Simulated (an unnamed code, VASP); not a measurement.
**Two plane-wave programs on ZrB2**

```
Zr B
1.0
     3.13277    0.00000    0.00000
    -1.56639    2.71306    0.00000
     0.00000    0.00000    3.48941
Zr B
1 2
Direct
  0.00000 0.00000 0.00000
  0.33333 0.66667 0.50000
  0.66667 0.33333 0.50000
```

Alike in both runs: functional LDA; k mesh 15 × 15 × 12; occupations gaussian, width 0.1 eV; no spin polarisation.

The unnamed code relaxed the structure, and its values are those at the end. VASP's run is a single point on that final structure, the one shown.

|  | VASP | unnamed code |
| --- | --- | --- |
| version | VASP 6.6.1 | unnamed code |
| potentials or method | VASP PAW LDA potentials, release 64 (Zr_sv, B), cutoff 520 eV | scalar-relativistic, plane waves, PAW |
| valence electrons in the cell | 18 | 18 |

The unnamed code gave:

```
gap on the k mesh at the Fermi level (eV) : none
pressure (GPa)                            : 0.0
```

Problem. What did VASP give for the same quantities?

Solution. gap on the k mesh at the Fermi level (eV): none; pressure (GPa): 0.5.

LDA's correlation is that of Perdew and Zunger in VASP and of Perdew and Wang (1992) in the unnamed code. A gap of «none» marks a metal or a gap that the smearing closes.

Cost of the runs:

- unnamed code: 5.3 s of wall time on 4 threads of an Intel Xeon Platinum 8559C (Emerald Rapids), started by `dft run input.yaml --threads 4 --pin off --max-ram 10240MiB --backend cpu --events-out ev --progress --plain --runs-dir out`.

Each time is that of a single run on a shared host, so it is rough. The unnamed code's time covers its whole relaxation, of 4 steps. The unnamed code was a development build. These times show the scale of the cost.
